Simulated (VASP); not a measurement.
# Re (R-3m) in VASP: single point with PBEsol

Aim: the single point of Re with PBEsol.

Program: VASP 6.6.1. These are calculated values, not measurements. Logs are shortened: lines on timing, memory, paths and dates and some standing lists are left out, and cuts for length are marked.

### Step 1. The cell of the first run

It takes space group R-3m (No. 166, trigonal). The conventional cell has a = 2.673 Å, b = 2.673 Å, c = 6.936 Å, α = 90.00°, β = 90.00°, γ = 120.00°. Within 3.5 Å of Re (site symmetry -3m) lie 12 Re at 2.67 to 2.78 Å.

### Step 2. Single point, PBEsol

INCAR

```
SYSTEM = Re
ALGO = Normal ; EDIFF = 1E-6
ENCUT = 600 ; GGA = PS
GGA_COMPAT = .False. ; ISIF = 2
ISMEAR = 0 ; LASPH = .True.
LCHARG = .True. ; LELF = .True.
LREAL = .False. ; LVHAR = .True.
LWAVE = .False. ; NBANDS = 10
NELM = 120 ; PREC = Accurate
SIGMA = 0.1
```

KPOINTS

```
k-points
0
Gamma
  15 15 15
  0 0 0
```

POSCAR

```
Re
1.0
    2.6728587958      0.0000000000      0.0000000000
   -1.3364293979      2.3147636179      0.0000000000
    1.3364293979      0.7715878726      2.3121532030
Re
1
Direct
    0.0000000000      0.0000000000      0.0000000000
```

Potentials or basis: VASP PAW PBE potentials, release 64 (Re).

On the command line:

```sh
cat potpaw_PBE.64/Re/POTCAR > POTCAR
mpirun -np 1 vasp_std > vasp.out
```

OUTCAR:

```text
SYSTEM = Re
   EDIFF = 1E-6
   ENCUT = 600
   GGA = PS
   ISIF = 2
   ISMEAR = 0
   LASPH = .True.
   LREAL = .False.
   NELM = 120
   PREC = Accurate

 ion  position               nearest neighbor table
   1  0.000  0.000  0.000-

  LATTYP: Found a trigonal (rhomboedric) cell.
 ALAT       =     2.7798280190
 COS(alpha) =     0.5377401432

  Lattice vectors:

 A1 = (   0.0000000000,  -1.5431757453,   2.3121532030)
 A2 = (   1.3364293979,   0.7715878726,   2.3121532030)
 A3 = (  -1.3364293979,   0.7715878726,   2.3121532030)

Analysis of symmetry for initial positions (statically):
=====================================================================
 Subroutine PRICEL returns:
 Original cell was already a primitive cell.

 Routine SETGRP: Setting up the symmetry group for a
 trigonal (rhombohedral) supercell.

 Subroutine GETGRP returns: Found 12 space group operations
 (whereof 12 operations were pure point group operations)
 out of a pool of 12 trial point group operations.

The static configuration has the point symmetry D_3d.

Analysis of symmetry for dynamics (positions and initial velocities):
=====================================================================
 Subroutine PRICEL returns:
 Original cell was already a primitive cell.

 Routine SETGRP: Setting up the symmetry group for a
 trigonal (rhombohedral) supercell.

 Subroutine GETGRP returns: Found 12 space group operations
 (whereof 12 operations were pure point group operations)
 out of a pool of 12 trial point group operations.

The dynamic configuration has the point symmetry D_3d.

 Subroutine INISYM returns: Found 12 space group operations
 (whereof 12 operations are pure point group operations),
 and found     1 'primitive' translations

----------------------------------------------------------------------------------------

                                     Primitive cell

  volume of cell :      14.3054

  direct lattice vectors                    reciprocal lattice vectors
     2.672858796  0.000000000  0.000000000     0.374131249  0.216004777 -0.288331528
    -1.336429398  2.314763618  0.000000000     0.000000000  0.432009555 -0.144165764
     1.336429398  0.771587873  2.312153203     0.000000000  0.000000000  0.432497292

  length of vectors
     2.672858796  2.672858796  2.779828019     0.519391303  0.455429493  0.432497292

  position of ions in fractional coordinates (direct lattice)
     0.000000000  0.000000000  0.000000000

  ion indices of the primitive-cell ions
   primitive index   ion index
                 1           1

----------------------------------------------------------------------------------------

 KPOINTS: k-points

Automatic generation of k-mesh.
 Grid dimensions read from file:
 generate k-points for:   15   15   15

 Generating k-lattice:

  Cartesian coordinates                     Fractional coordinates (reciprocal lattice)
     0.024942083  0.014400318 -0.019222102     0.066666667  0.000000000  0.000000000
     0.000000000  0.028800637 -0.009611051     0.000000000  0.066666667  0.000000000
     0.000000000  0.000000000  0.028833153     0.000000000  0.000000000  0.066666667

  Length of vectors
     0.034626087  0.030361966  0.028833153

  Shift w.r.t. Gamma in fractional coordinates (k-lattice)
     0.000000000  0.000000000  0.000000000

 Subroutine IBZKPT returns following result:
 ===========================================

 Found    344 irreducible k-points:

 Following reciprocal coordinates:
            Coordinates               Weight
  0.000000  0.000000  0.000000      1.000000
  0.066667  0.000000  0.000000      6.000000
  0.133333  0.000000  0.000000      6.000000
  0.200000 -0.000000  0.000000      6.000000
  0.266667  0.000000  0.000000      6.000000
  0.333333  0.000000  0.000000      6.000000
[... 16 lines left out ...]
  0.400000  0.133333  0.000000     12.000000
 -0.066667  0.133333  0.000000      6.000000
 [... further k-points ...]
   k-points           NKPTS =    344   k-points in BZ     NKDIM =    344   number of bands    NBANDS=     10
   number of dos      NEDOS =    301   number of ions     NIONS =      1
   total plane-waves  NPLWV =  13824
   dimension x,y,z NGX =    24 NGY =   24 NGZ =   24
   dimension x,y,z NGXF=    48 NGYF=   48 NGZF=   48
   ions per type =               1
   NGX,Y,Z   is equivalent  to a cutoff of  14.93, 14.93, 14.35 a.u.
   NGXF,Y,Z  is equivalent  to a cutoff of  29.85, 29.85, 28.71 a.u.
 SYSTEM =  Re
   PREC   = accura    normal or accurate (medium, high low for compatibility)
   ISTART =      0    job   : 0-new  1-cont  2-samecut
   ICHARG =      2    charge: 1-file 2-atom 10-const
   ISPIN  =      1    spin polarized calculation?
   LNONCOLLINEAR =      F non collinear calculations
   LSORBIT =      F    spin-orbit coupling
   LASPH  =      T    aspherical Exc in radial PAW
   ENCUT  =  600.0 eV  44.10 Ry    6.64 a.u.   5.34  5.34  5.55*2*pi/ulx,y,z
   NELM   =    120;   NELMIN=  2; NELMDL= -5     # of ELM steps
   EDIFF  = 0.1E-05   stopping-criterion for ELM
   LREAL  =      F    real-space projection
   EDIFFG = 0.1E-04   stopping-criterion for IOM
   NSW    =      0    number of steps for IOM
   IBRION =     -1    ionic relax: 0-MD 1-quasi-New 2-CG
   NFREE  =      0    steps in history (QN), initial steepest desc. (CG)
   ISIF   =      2    stress and relaxation
   ISYM   =      2    0-nonsym 1-usesym 2-fastsym
   POTIM  = 0.5000    time-step for ionic-motion
   TEBEG  =    0.0;   TEEND  =   0.0 temperature during run
   PSTRESS=    0.0 pullay stress
   NELECT =       7.0000    total number of electrons
   NUPDOWN=      -1.0000    fix difference up-down
   EMIN   =  10.00;   EMAX   =-10.00  energy-range for DOS
   EFERMI =   0.00;   METHOD = LEGACY
   ISMEAR =     0;   SIGMA  =   0.10  broadening in eV -4-tet -1-fermi 0-gaus
   EFERMI_NEDOS =   21; number of points for ismear=-14 and -15
   IALGO  =     38    algorithm
   IMIX   =      4    mixing-type and parameters
     AMIX     =   0.40;   BMIX     =  1.00
     AMIX_MAG =   1.60;   BMIX_MAG =  1.00
  volume/ion in A,a.u.               =      14.31        96.54
  Fermi-wavevector in a.u.,A,eV,Ry     =   1.290054  2.437848 22.643337  1.664238
  Thomas-Fermi vector in A             =   2.421909
   LORBIT       =      0    0 simple, 1 ext, 2 COOP (PROOUT), +10 PAW based schemes
   GGA     = PS    functional components
   LHFCALC =     F    Hartree Fock is set to
   AEXX    =    0.0000 exact exchange contribution
   IVDW    =     0    specifies the selected vdW correction
   LEPSILON=     F    determine dielectric tensor
   LRPA    =     F    only Hartree local field effects (RPA)
 non-spin polarized calculation
 Gauss-broadening in eV      SIGMA  =   0.10
  energy-cutoff  :      600.00
  volume of cell :       14.31
 maximum number of plane-waves:       491
 NGX is ok and might be reduce to    24

 number of electron       7.0000000 magnetization

 Free energy of the ion-electron system (eV)
  ---------------------------------------------------
  ext. energy  EPLUGINS =         0.00000000
  ---------------------------------------------------
  free energy    TOTEN  =       -13.24592985 eV

  energy without entropy =      -13.24197711  energy(sigma->0) =      -13.24395348

 E-fermi :   8.3704     XC(G=0): -13.9707

 val. band max:        8.3609056334   @ k =  -0.4667   0.4000   0.2000
 cond. band min:       8.3895348623   @ k =   0.2667   0.0667   0.1333
 fundamental gap:      0.0286292289
 Fermi energy:         8.3704320833

 k-point     1 :       0.0000    0.0000    0.0000
  band No.  band energies     occupation
      1      -2.0159      2.00000
      2       5.6160      2.00000
      3       6.6623      2.00000
      4       6.6623      2.00000
      5       9.7490      0.00000
      6       9.7490      0.00000
      7      22.2821      0.00000
      8      27.0843      0.00000
      9      28.7320      0.00000
     10      28.7320      0.00000

 k-point     2 :       0.0667    0.0000    0.0000
  band No.  band energies     occupation
      1      -1.7296      2.00000
      2       5.6383      2.00000
      3       6.5544      2.00000
      4       6.8367      2.00000
      5       9.4120      0.00000
      6       9.8386      0.00000
      7      22.8449      0.00000
      8      27.0110      0.00000
      9      28.1814      0.00000
     10      28.9241      0.00000

 k-point     3 :       0.1333    0.0000    0.0000
  band No.  band energies     occupation
      1      -0.9148      2.00000
      2       5.2795      2.00000
      3       6.7623      2.00000
      4       7.3536      2.00000
      5       8.5501      0.01108
      6      10.0992      0.00000
      7      24.3903      0.00000
      8      26.6142      0.00000
      9      28.2256      0.00000
     10      29.3597      0.00000

 k-point     4 :       0.2000   -0.0000    0.0000
  band No.  band energies     occupation
      1       0.2602      2.00000
      2       4.4914      2.00000
      3       7.3602      2.00000
      4       7.7483      2.00000
      5       8.1931      1.98787
      6      10.5053      0.00000
      7      26.5239      0.00000
      8      26.6260      0.00000
      9      28.3198      0.00000
     10      29.3995      0.00000

 k-point     5 :       0.2667    0.0000    0.0000
  band No.  band energies     occupation
      1       1.3612      2.00000
      2       3.6554      2.00000
      3       7.0019      2.00000
      4       8.7792      0.00000
      5       9.3145      0.00000
      6      11.0113      0.00000
      7      26.5859      0.00000
      8      27.1647      0.00000
      9      28.0158      0.00000
     10      29.5745      0.00000

 k-point     6 :       0.3333    0.0000    0.0000
  band No.  band energies     occupation
      1       1.7342      2.00000
      2       2.9392      2.00000
      3       7.7526      2.00000
      4      10.2052      0.00000
      5      10.6265      0.00000
      6      11.5600      0.00000
      7      24.3270      0.00000
      8      25.6500      0.00000
      9      27.2609      0.00000
     10      29.8034      0.00000
[... 183 lines left out ...]
 k-point    21 :       0.2667    0.1333    0.0000
  band No.  band energies     occupation
      1       2.1766      2.00000
      2       3.3700      2.00000
      3       6.7053      2.00000
      4       9.1049      0.00000
      5      11.7028      0.00000
      6      12.3233      0.00000
      7      22.8570      0.00000
      8      25.1386      0.00000
      9      26.7904      0.00000
     10      31.0866      0.00000

 k-point    22 :       0.3333    0.1333    0.0000
  band No.  band energies     occupation
      1       1.9633      2.00000
      2       2.9029      2.00000
      3       7.9222      2.00000
      4      10.1896      0.00000
      5      12.5255      0.00000
      6      13.9241      0.00000
      7      20.6791      0.00000
      8      23.1823      0.00000
      9      25.3349      0.00000
     10      31.1318      0.00000

 k-point    23 :       0.4000    0.1333    0.0000
  band No.  band energies     occupation
      1       1.7182      2.00000
      2       2.6607      2.00000
      3       8.9848      0.00000
      4      11.0473      0.00000
      5      12.7048      0.00000
      6      15.4874      0.00000
      7      19.1624      0.00000
      8      22.0932      0.00000
      9      23.4417      0.00000
     10      31.8342      0.00000

 k-point    24 :      -0.0667    0.1333    0.0000
  band No.  band energies     occupation
      1      -1.4298      2.00000
      2       5.9260      2.00000
      3       6.1866      2.00000
      4       7.0461      2.00000
      5       9.2320      0.00000
      6       9.6981      0.00000
      7      23.4411      0.00000
      8      26.5558      0.00000
      9      28.0925      0.00000
     10      29.6032      0.00000

 [... further k-points ...]

------------------------ aborting loop because EDIFF is reached ----------------------------------------

  FORCE on cell =-STRESS in cart. coord.  units (eV):
  Direction    XX          YY          ZZ          XY          YZ          ZX
  --------------------------------------------------------------------------------------
  -------------------------------------------------------------------------------------
  Total        1.8065606      1.8065606     -0.8533882      0.0000000      0.0000000     -0.0000000
  in kB      202.3316553    202.3316553    -95.5780061      0.0000000      0.0000000     -0.0000000
  external PRESSURE =     103.0284349 kB  Pullay stress =       0.0000000 kB

 VOLUME and BASIS-vectors are now :
 -----------------------------------------------------------------------------
  energy-cutoff  :      600.00
  volume of cell :       14.31
      direct lattice vectors                 reciprocal lattice vectors
     2.672858796  0.000000000  0.000000000     0.374131249  0.216004777 -0.288331528
    -1.336429398  2.314763618  0.000000000     0.000000000  0.432009555 -0.144165764
     1.336429398  0.771587873  2.312153203     0.000000000  0.000000000  0.432497292

 POSITION                                       TOTAL-FORCE (eV/Angst)
 -----------------------------------------------------------------------------------
      0.00000      0.00000      0.00000        -0.000000      0.000000      0.000000
 -----------------------------------------------------------------------------------
    total drift:                               -0.000000     -0.000000      0.000000

  FREE ENERGIE OF THE ION-ELECTRON SYSTEM (eV)
  ---------------------------------------------------
  free  energy   TOTEN  =       -13.2459298512 eV

  energy  without entropy=      -13.2419771097  energy(sigma->0) =      -13.24395348
```

It took 45 s on 1 thread of Intel Xeon (Emerald Rapids), shared host; peak memory 0.19 GiB.

What came out:

```
Free energy            : -13.2459 eV
Pressure               : 10.3 GPa
Band gap on the k mesh : zero (an odd number of electrons rules out a gap without spin polarisation)
```

Stress tensor (GPa, compression positive):
```
20.23  0.00  0.00
 0.00 20.23  0.00
 0.00  0.00 -9.56
```

Levels at points of the mesh, in eV from the Fermi level:
```
           k point  band 1  band 2  band 3  band 4  band 5  band 6  band 7  band 8
(0.00, 0.00, 0.00)  -10.39   -2.75   -1.71   -1.71    1.38    1.38   13.91   18.71
```

Caveat: the stress differs along the axes, from -10 to 20 GPa; the PAW data sets were made with another functional, which shifts forces and pressure a little; spin-orbit coupling is left out, which moves the levels of the heavy elements.

The gap in the log of VASP goes by the Fermi energy; the results here count the filled bands.